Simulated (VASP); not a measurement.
# Pd (P6_3/mmc) in VASP: a series of runs

Runs on Pd. Level: PBEsol. Tasks: single point, relaxation of cell and atoms.

All numbers are computed with VASP 6.6.1; they aren't measurements. Logs are shortened: lines on timing, memory, paths and dates and some standing lists are left out, and cuts for length are marked.

### Step 1. The cell of the first run

The structure is hexagonal, space group P6_3/mmc (No. 194). Conventional cell: a = 2.786 Å, b = 2.786 Å, c = 9.100 Å, α = 90.00°, β = 90.00°, γ = 120.00°. Within 3.7 Å of Pd (site symmetry -3m) lie 12 Pd at 2.79 Å. Within 3.7 Å of Pd (site symmetry -6m2) lie 12 Pd at 2.79 Å.

This isn't the form of Pd at room conditions, which is fcc.

### Step 2. Single point, PBEsol

Input file INCAR:

```
SYSTEM = Pd
  PREC = Accurate
  ENCUT = 520
  EDIFF = 1E-7
  ISMEAR = 0
  SIGMA = 0.1
  LREAL = .FALSE.
  LASPH = .TRUE.
  NELM = 100
  ALGO = Fast
  ISIF = 2
  LWAVE = .FALSE.
  LCHARG = .FALSE.
  GGA = PS
  NBANDS = 28
```

Input file KPOINTS:

```
regular mesh
0
G
  6 6 2
  0 0 0
```

Input file POSCAR:

```
Pd
1.0
    2.7862087092      0.0000000000      0.0000000000
   -1.3931043546      2.4129275224      0.0000000000
    0.0000000000      0.0000000000      9.0997079698
Pd
4
Direct
    0.0000000000      0.0000000000      0.0000000000
    0.0000000000      0.0000000000      0.5000000000
    0.3333333333      0.6666666667      0.2500000000
    0.6666666667      0.3333333333      0.7500000000
```

Potentials or basis: VASP PAW PBE potentials, release 64 (Pd).

The run is started by

```bash
> cat potpaw_PBE.64/Pd/POTCAR > POTCAR
> mpirun -np 1 vasp_std > vasp.out
```

OUTCAR:

```text
SYSTEM = Pd
   PREC = Accurate
   ENCUT = 520
   EDIFF = 1E-7
   ISMEAR = 0
   LREAL = .FALSE.
   LASPH = .TRUE.
   NELM = 100
   ISIF = 2
   GGA = PS

 ion  position               nearest neighbor table
   1  0.000  0.000  0.000-   3 2.79   4 2.79   3 2.79   4 2.79   4 2.79   3 2.79
   2  0.000  0.000  0.500-   3 2.79   4 2.79   3 2.79   4 2.79   4 2.79   3 2.79
   3  0.333  0.667  0.250-   1 2.79   2 2.79   1 2.79   2 2.79   1 2.79   2 2.79
   4  0.667  0.333  0.750-   1 2.79   2 2.79   1 2.79   2 2.79   1 2.79   2 2.79

  LATTYP: Found a hexagonal cell.
 ALAT       =     2.7862087092
 C/A-ratio  =     3.2659821713

  Lattice vectors:

 A1 = (   2.7862087092,   0.0000000000,   0.0000000000)
 A2 = (  -1.3931043546,   2.4129275224,   0.0000000000)
 A3 = (   0.0000000000,   0.0000000000,   9.0997079698)

Analysis of symmetry for initial positions (statically):
=====================================================================
 Subroutine PRICEL returns:
 Original cell was already a primitive cell.

 Routine SETGRP: Setting up the symmetry group for a
 hexagonal supercell.

 Subroutine GETGRP returns: Found 24 space group operations
 (whereof 12 operations were pure point group operations)
 out of a pool of 24 trial point group operations.

The static configuration has the point symmetry D_3d.
 The point group associated with its full space group is D_6h.

Analysis of symmetry for dynamics (positions and initial velocities):
=====================================================================
 Subroutine PRICEL returns:
 Original cell was already a primitive cell.

 Routine SETGRP: Setting up the symmetry group for a
 hexagonal supercell.

 Subroutine GETGRP returns: Found 24 space group operations
 (whereof 12 operations were pure point group operations)
 out of a pool of 24 trial point group operations.

The dynamic configuration has the point symmetry D_3d.
 The point group associated with its full space group is D_6h.

 Subroutine INISYM returns: Found 24 space group operations
 (whereof 12 operations are pure point group operations),
 and found     1 'primitive' translations

----------------------------------------------------------------------------------------

                                     Primitive cell

[... 80 lines left out ...]
   LASPH  =      T    aspherical Exc in radial PAW
   ENCUT  =  520.0 eV  38.22 Ry    6.18 a.u.   5.18  5.18 16.92*2*pi/ulx,y,z
   NELM   =    100;   NELMIN=  2; NELMDL= -5     # of ELM steps
   EDIFF  = 0.1E-06   stopping-criterion for ELM
   LREAL  =      F    real-space projection
   EDIFFG = 0.1E-05   stopping-criterion for IOM
   NSW    =      0    number of steps for IOM
   IBRION =     -1    ionic relax: 0-MD 1-quasi-New 2-CG
   NFREE  =      0    steps in history (QN), initial steepest desc. (CG)
   ISIF   =      2    stress and relaxation
   ISYM   =      2    0-nonsym 1-usesym 2-fastsym
   POTIM  = 0.5000    time-step for ionic-motion
   TEBEG  =    0.0;   TEEND  =   0.0 temperature during run
   PSTRESS=    0.0 pullay stress
   NELECT =      40.0000    total number of electrons
   NUPDOWN=      -1.0000    fix difference up-down
   EMIN   =  10.00;   EMAX   =-10.00  energy-range for DOS
   EFERMI =   0.00;   METHOD = LEGACY
   ISMEAR =     0;   SIGMA  =   0.10  broadening in eV -4-tet -1-fermi 0-gaus
   EFERMI_NEDOS =   21; number of points for ismear=-14 and -15
   IALGO  =     68    algorithm
   IMIX   =      4    mixing-type and parameters
     AMIX     =   0.40;   BMIX     =  1.00
     AMIX_MAG =   1.60;   BMIX_MAG =  1.00
  volume/ion in A,a.u.               =      15.29       103.21
  Fermi-wavevector in a.u.,A,eV,Ry     =   1.420909  2.685129 27.469936  2.018983
  Thomas-Fermi vector in A             =   2.541775
   LORBIT       =      0    0 simple, 1 ext, 2 COOP (PROOUT), +10 PAW based schemes
   GGA     = PS    functional components
   LHFCALC =     F    Hartree Fock is set to
   AEXX    =    0.0000 exact exchange contribution
   IVDW    =     0    specifies the selected vdW correction
   LEPSILON=     F    determine dielectric tensor
   LRPA    =     F    only Hartree local field effects (RPA)
 non-spin polarized calculation
 RMM-DIIS sequential band-by-band and
 Gauss-broadening in eV      SIGMA  =   0.10
  energy-cutoff  :      520.00
  volume of cell :       61.18
 maximum number of plane-waves:      1658
 NGX is ok and might be reduce to    24

 number of electron      40.0000020 magnetization

 Free energy of the ion-electron system (eV)
  ---------------------------------------------------
  ext. energy  EPLUGINS =         0.00000000
  ---------------------------------------------------
  free energy    TOTEN  =       -23.79273961 eV

  energy without entropy =      -23.75422624  energy(sigma->0) =      -23.77348293

 E-fermi :   8.9951     XC(G=0): -13.1616

 val. band max:        8.9817237993   @ k =   0.5000   0.0000   0.5000
 cond. band min:       9.0084873021   @ k =   0.5000   0.0000   0.0000
 fundamental gap:      0.0267635028
 Fermi energy:         8.9951353657

 k-point     1 :       0.0000    0.0000    0.0000
  band No.  band energies     occupation
      1       2.0585      2.00000
      2       3.7176      2.00000
      3       3.7315      2.00000
      4       3.9389      2.00000
      5       6.2474      2.00000
      6       6.2637      2.00000
[... 423 lines left out ...]
     27      18.8562      0.00000
     28      18.8562      0.00000

------------------------ aborting loop because EDIFF is reached ----------------------------------------

  FORCE on cell =-STRESS in cart. coord.  units (eV):
  Direction    XX          YY          ZZ          XY          YZ          ZX
  --------------------------------------------------------------------------------------
  -------------------------------------------------------------------------------------
  Total       -4.0158568     -4.0158568     -3.0334715     -0.0000000      0.0000000     -0.0000000
  in kB     -105.1727961   -105.1727961    -79.4447367     -0.0000000      0.0000000     -0.0000000
  external PRESSURE =     -96.5967763 kB  Pullay stress =       0.0000000 kB

 VOLUME and BASIS-vectors are now :
 -----------------------------------------------------------------------------
  energy-cutoff  :      520.00
  volume of cell :       61.18
      direct lattice vectors                 reciprocal lattice vectors
     2.786208709  0.000000000  0.000000000     0.358910658  0.207217165  0.000000000
    -1.393104355  2.412927522  0.000000000     0.000000000  0.414434330  0.000000000
     0.000000000  0.000000000  9.099707970     0.000000000  0.000000000  0.109893637

 POSITION                                       TOTAL-FORCE (eV/Angst)
 -----------------------------------------------------------------------------------
      0.00000      0.00000      0.00000         0.000000      0.000000      0.000000
      0.00000      0.00000      4.54985         0.000000      0.000000      0.000000
     -0.00000      1.60862      2.27493        -0.000000      0.000000     -0.000000
      1.39310      0.80431      6.82478         0.000000      0.000000      0.000000
 -----------------------------------------------------------------------------------
    total drift:                               -0.000000      0.000000      0.000000

  FREE ENERGIE OF THE ION-ELECTRON SYSTEM (eV)
  ---------------------------------------------------
  free  energy   TOTEN  =       -23.7927396096 eV

  energy  without entropy=      -23.7542262415  energy(sigma->0) =      -23.77348293
```

OSZICAR:

```text
N       E                     dE             d eps       ncg     rms          rms(c)
DAV:   1     0.259010070703E+03    0.25901E+03   -0.20079E+04   784   0.139E+03
DAV:   2    -0.182228971553E+02   -0.27723E+03   -0.26396E+03   824   0.322E+02
DAV:   3    -0.252684555468E+02   -0.70456E+01   -0.68841E+01   880   0.547E+01
DAV:   4    -0.253314229577E+02   -0.62967E-01   -0.62932E-01   868   0.512E+00
DAV:   5    -0.253325010277E+02   -0.10781E-02   -0.10780E-02   844   0.714E-01    0.151E+01
RMM:   6    -0.238474067684E+02    0.14851E+01   -0.41524E+00   785   0.136E+01    0.654E+00
RMM:   7    -0.238586906267E+02   -0.11284E-01   -0.24162E-01   804   0.266E+00    0.391E+00
RMM:   8    -0.239162476541E+02   -0.57557E-01   -0.24408E-01   838   0.292E+00    0.375E+00
RMM:   9    -0.237958932665E+02    0.12035E+00   -0.63185E-02   795   0.161E+00    0.634E-01
RMM:  10    -0.237933382035E+02    0.25551E-02   -0.30695E-03   822   0.276E-01    0.279E-01
RMM:  11    -0.237929458104E+02    0.39239E-03   -0.35284E-04   863   0.972E-02    0.183E-01
RMM:  12    -0.237927353398E+02    0.21047E-03   -0.24852E-04   846   0.919E-02    0.256E-02
RMM:  13    -0.237927401367E+02   -0.47969E-05   -0.50133E-05   871   0.382E-02    0.136E-02
RMM:  14    -0.237927395204E+02    0.61637E-06   -0.11162E-05   858   0.192E-02    0.530E-03
RMM:  15    -0.237927399112E+02   -0.39083E-06   -0.43513E-06   914   0.951E-03    0.459E-03
RMM:  16    -0.237927400205E+02   -0.10933E-06   -0.62828E-07   622   0.350E-03    0.731E-03
RMM:  17    -0.237927395897E+02    0.43079E-06   -0.20732E-07   505   0.274E-03    0.253E-03
RMM:  18    -0.237927396096E+02   -0.19880E-07   -0.56864E-08   455   0.153E-03
   1 F= -.23792740E+02 E0= -.23773483E+02  d E =-.385134E-01
```

stdout:

```text
POSCAR found type information on POSCAR Pd
 POSCAR found :  1 types and       4 ions
 scaLAPACK will be used
 -----------------------------------------------------------------------------
|                                                                             |
|                                                                             |
|     You enforced a specific xc type in the INCAR file but a different       |
|     I HOPE YOU KNOW WHAT YOU ARE DOING!                                     |
|                                                                             |
 -----------------------------------------------------------------------------

 LDA part: xc-table for (Slater+PW92), standard interpolation
 POSCAR, INCAR and KPOINTS ok, starting setup
 FFT: planning ... GRIDC
 FFT: planning ... GRID_SOFT
 FFT: planning ... GRID
 WAVECAR not read
 entering main loop
```

Wall time 23 s (1 thread of Intel Xeon 6975P-C (Granite Rapids), shared host); peak memory 0.19 GiB.

What came out:

- Free energy: -23.7927 eV
- Pressure: -9.7 GPa
- Band gap on the k mesh: zero (bands 20 and 21 overlap by 0.86 eV)

Stress tensor (GPa, compression positive):
```
-10.52   0.00   0.00
  0.00 -10.52   0.00
  0.00   0.00  -7.94
```

Caveat: the k points lie up to 0.43 Å⁻¹ apart, too coarse for converged energies and pressures of a metal; the PAW data sets were made with another functional, which shifts forces and pressure a little.

### Step 3. Single point, PBEsol

This run uses another cell than the first one, of 14.57 Å³/atom.

Input file INCAR:

```
PREC = Accurate
ENCUT = 520
EDIFF = 1E-7
ISMEAR = 0
SIGMA = 0.1
LREAL = False
LASPH = True
NELM = 100
ALGO = Normal
ISIF = 2
LWAVE = False
LCHARG = True
GGA = PS
LELF = True
LVHAR = True
NBANDS = 28
```

Input file KPOINTS:

```
Automatic mesh
0
Gamma
  12 12 2
```

Input file POSCAR:

```
Pd
1.0
    2.7361886711      0.0000000000      0.0000000000
   -1.3680943356      2.3696088987      0.0000000000
    0.0000000000      0.0000000000      8.9862073815
Pd
4
Direct
    0.0000000000      0.0000000000      0.0000000000
    0.0000000000      0.0000000000      0.5000000000
    0.3333333333      0.6666666667      0.2500000000
    0.6666666667      0.3333333333      0.7500000000
```

Potentials or basis: VASP PAW PBE potentials, release 64 (Pd).

The run is started by

```bash
> cat potpaw_PBE.64/Pd/POTCAR > POTCAR
> mpirun -np 1 vasp_std > vasp.out
```

Wall time 30 s (1 thread of Intel Xeon 6975P-C (Granite Rapids), shared host); peak memory 0.19 GiB.

Results (log left out):

```yaml
Free_energy: -23.8191 eV
Pressure: -0.2 GPa
Band_gap_on_the_k_mesh: zero (bands 20 and 21 overlap by 0.96 eV)
```

Stress tensor (GPa, compression positive):
```
-0.22  0.00  0.00
 0.00 -0.22  0.00
 0.00  0.00 -0.10
```

Levels at points of the mesh, in eV from the Fermi level:
| k point | band 18 | band 19 | band 20 | band 21 | band 22 | band 23 |
| --- | --- | --- | --- | --- | --- | --- |
| (0.00, 0.00, 0.00) | -1.09 | -1.09 | -0.73 | -0.73 | -0.12 | -0.12 |
| (0.50, 0.00, 0.00) | 0.18 | 0.20 | 0.22 | 1.33 | 2.30 | 3.71 |
| (0.00, 0.00, 0.50) | -1.34 | -1.04 | -1.04 | -0.39 | -0.39 | -0.39 |
| (0.50, 0.00, 0.50) | 0.02 | 0.19 | 0.19 | 2.43 | 2.43 | 3.83 |

Caveat: the PAW data sets were made with another functional, which shifts forces and pressure a little.

### Step 4. Single point, PBEsol

This run uses another cell than the first one, of 14.58 Å³/atom.

Input file INCAR:

```
SYSTEM = Pd
  ALGO = Fast
  EDIFF = 1E-6
  ENCUT = 520
  GGA = PS
  ISIF = 2
  ISMEAR = 0
  LASPH = .TRUE.
  LCHARG = .FALSE.
  LREAL = .FALSE.
  LWAVE = .FALSE.
  NBANDS = 28
  NELM = 100
  PREC = Accurate
  SIGMA = 0.1
```

Input file KPOINTS:

```
k-points
0
G
  18 18 6
  0 0 0
```

Input file POSCAR:

```
Pd
1.0
    2.7321491905      0.0000000000      0.0000000000
   -1.3660745953      2.3661106059      0.0000000000
    0.0000000000      0.0000000000      9.0210785093
Pd
4
Direct
    0.0000000000      0.0000000000      0.0000000000
    0.0000000000      0.0000000000      0.5000000000
    0.3333333333      0.6666666667      0.2500000000
    0.6666666667      0.3333333333      0.7500000000
```

The run is started by

```bash
> cat potpaw_PBE.64/Pd/POTCAR > POTCAR
> mpirun -np 1 vasp_std > vasp.out
```

Wall time 1.8 min (1 thread of Intel Xeon 6975P-C (Granite Rapids), shared host); peak memory 0.3 GiB.

Results (log left out):

```
Free energy            : -23.8036 eV
Pressure               : -0.3 GPa
Band gap on the k mesh : zero (bands 20 and 21 overlap by 0.96 eV)
```

Levels at points of the mesh, in eV from the Fermi level:
| k point | band 17 | band 18 | band 19 | band 20 | band 21 | band 22 | band 23 | band 24 |
| --- | --- | --- | --- | --- | --- | --- | --- | --- |
| (0.00, 0.00, 0.00) | -1.55 | -1.08 | -1.08 | -0.72 | -0.72 | -0.13 | -0.13 | 0.78 |
| (0.50, 0.00, 0.00) | 0.08 | 0.18 | 0.20 | 0.21 | 1.34 | 2.30 | 3.72 | 4.19 |
| (0.00, 0.00, 0.50) | -1.32 | -1.32 | -1.06 | -1.06 | -0.38 | -0.38 | -0.38 | -0.38 |
| (0.50, 0.00, 0.50) | 0.02 | 0.02 | 0.18 | 0.18 | 2.44 | 2.44 | 3.83 | 3.83 |

Caveat: the PAW data sets were made with another functional, which shifts forces and pressure a little.

[end of part 1 of 2]

The gap in the log of VASP goes by the Fermi energy; the results here count the filled bands.